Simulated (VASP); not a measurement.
## Si2Te4S: single point with PBE

Crystal: Si2Te4S.

```
CELL_PARAMETERS angstrom
5.45187 0.00000 0.00000
0.00000 5.26660 0.00000
0.00000 0.00000 7.95130
ATOMIC_POSITIONS crystal
Si 0.50000 0.50000 0.82766
Si 0.50000 0.50000 0.17234
Te 0.00000 0.00000 0.19408
Te 0.00000 0.00000 0.80592
Te 0.50000 0.00000 0.00000
Te 0.50000 0.50000 0.50000
S 0.00000 0.00000 0.50000
```

The cell was generated, and may not be a known phase.

```yaml
Program: VASP 6.6.1
Task: single point
Functional: PBE
Potentials_or_basis: VASP PAW PBE potentials, release 64 (Si, Te, S)
Cutoff: 500 eV
k_mesh: 3 × 3 × 3
Occupations: gaussian, width 0.2 eV
Spin: no spin polarisation
Dipole_correction: no
Further_INCAR_settings: ALGO = Normal; EDIFF = 1e-06; NBANDS = 28
```

The pressure is 0.1 GPa. The largest force is 0.042 eV/Å and the band gap on the k mesh is zero (bands 19 and 20 overlap by 0.38 eV).

Forces on the atoms (eV/Å):
```
Si   0.000  0.000  0.010
Si   0.000  0.000 -0.010
Te   0.000  0.000 -0.042
Te   0.000  0.000  0.042
Te   0.000  0.000  0.000
Te   0.000  0.000  0.000
S    0.000  0.000  0.000
```

Stress tensor (GPa, compression positive):
```
-0.05  0.00  0.00
 0.00  0.04  0.00
 0.00  0.00  0.42
```

Levels at points of the mesh, in eV from the Fermi level:
```csv
k point,band 15,band 16,band 17,band 18,band 19,band 20,band 21,band 22,band 23,band 24
"(0.00, 0.00, 0.00)",-1.92,-1.60,-0.71,-0.62,0.08,0.20,0.31,1.23,1.34,1.88
```

Run time: 100 s on 1 thread of Intel(R) Xeon(R) Processor (Emerald Rapids) (shared host), peak memory 0.31 GiB.

Caveat: the k points lie up to 0.40 Å⁻¹ apart; spin-orbit coupling is left out, which moves the levels of the heavy elements.
